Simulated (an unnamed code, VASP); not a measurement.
Two plane-wave programs on Te3O2

INCAR

```
ALGO = Normal
EDIFF = 1E-7
EDIFFG = -0.04
ENCUT = 600
GGA = PE
IBRION = 2
ISIF = 3
ISMEAR = 0
LASPH = T
LCHARG = F
LREAL = F
LWAVE = F
NELM = 60
NSW = 90
PREC = Accurate
SIGMA = 0.1
```

File KPOINTS:

```
k-points
0
Gamma
  6 6 4
```

File POSCAR:

```
Te3O2
1.0
    4.7325328000      0.0000000000      0.0000000000
   -2.3662664000      4.0984936300      0.0000000000
    0.0000000000      0.0000000000      5.8513692300
Te O
3 2
Direct
    0.0000000000      0.0000000000      0.0000000000
    0.3333333300      0.6666666700      0.6439374700
    0.6666666700      0.3333333300      0.3560625300
    0.3333333300      0.6666666700      0.1664214400
    0.6666666700      0.3333333300      0.8335785600
```

Input for the unnamed code:

```yaml
crystal:
  lattice:
    - [4.7325328, 0.0, 0.0]
    - [-2.3662664, 4.09849363, 0.0]
    - [0.0, 0.0, 5.85136923]
  atoms:
    - { symbol: Te, position: [0.0, 0.0, 0.0] }
    - { symbol: Te, position: [0.33333333, 0.66666667, 0.64393747] }
    - { symbol: Te, position: [0.66666667, 0.33333333, 0.35606253] }
    - { symbol: O, position: [0.33333333, 0.66666667, 0.16642144] }
    - { symbol: O, position: [0.66666667, 0.33333333, 0.83357856] }
basis:
  ecutwfc: 420
kpoints:
  mp_grid: { grid: [6, 6, 4] }
hamiltonian:
  xc: pbe
scf:
  occupations: { method: gaussian, width: 0.1 }
  lower_state_search: "off"
output:
  forces: true
  stress: true
  eigenvalues: true
relax:
  adjacent_minimum: "off"
  f_tol: 0.04
  max_steps: 70
  cell: { stress_tol: 0.4 }
```

Change from the starting cell: species swapped into the Ga3Pt2 type (P-3m1, No. 164).

Alike in both runs: task relaxation of cell and atoms; functional PBE; k mesh 6 × 6 × 4; occupations gaussian, width 0.1 eV; no spin polarisation.

|  | VASP | unnamed code |
| --- | --- | --- |
| version | VASP 6.6.1 | unnamed code |
| potentials or method | VASP PAW PBE potentials, release 64 (Te, O) | scalar-relativistic, plane waves, PAW |
| plane-wave cutoff (eV) | 600 | 420 |
| valence electrons in the cell | 30 | 60 |

```csv
,VASP,unnamed code,unnamed code less VASP
"gap on the k mesh at the Fermi level, each at its own relaxed structure (eV)",none,none,-
relaxed volume (Å³/atom),21.50,21.72,+0.227
relaxed length of the cell vector where the two differ most in proportion (Å),7.643,7.770,+0.1270
```

A gap of «none» marks a metal or a gap that the smearing closes. VASP's potentials hold 30 valence electrons a cell and the unnamed code's 60, so a difference there can come from the potentials and not from the codes.

Neither program's run includes spin-orbit coupling.

How long it took:

|  | unnamed code | VASP |
| --- | --- | --- |
| wall time | 147 s | not given |
| run on | 1 thread | 1 core |
| processor | Arm Neoverse V1 | AMD EPYC 9755 |
| launch command | `dft run input.yaml --threads 1 --pin off --max-ram 2560MiB --backend cpu --events-out ev --progress --plain --runs-dir out` | `mpirun -np 1 vasp_std > vasp.out` |

Each time is that of a single run on a host shared with other jobs, which can slow it. The unnamed code's time covers its whole relaxation, of 23 steps. The unnamed code was a development build.
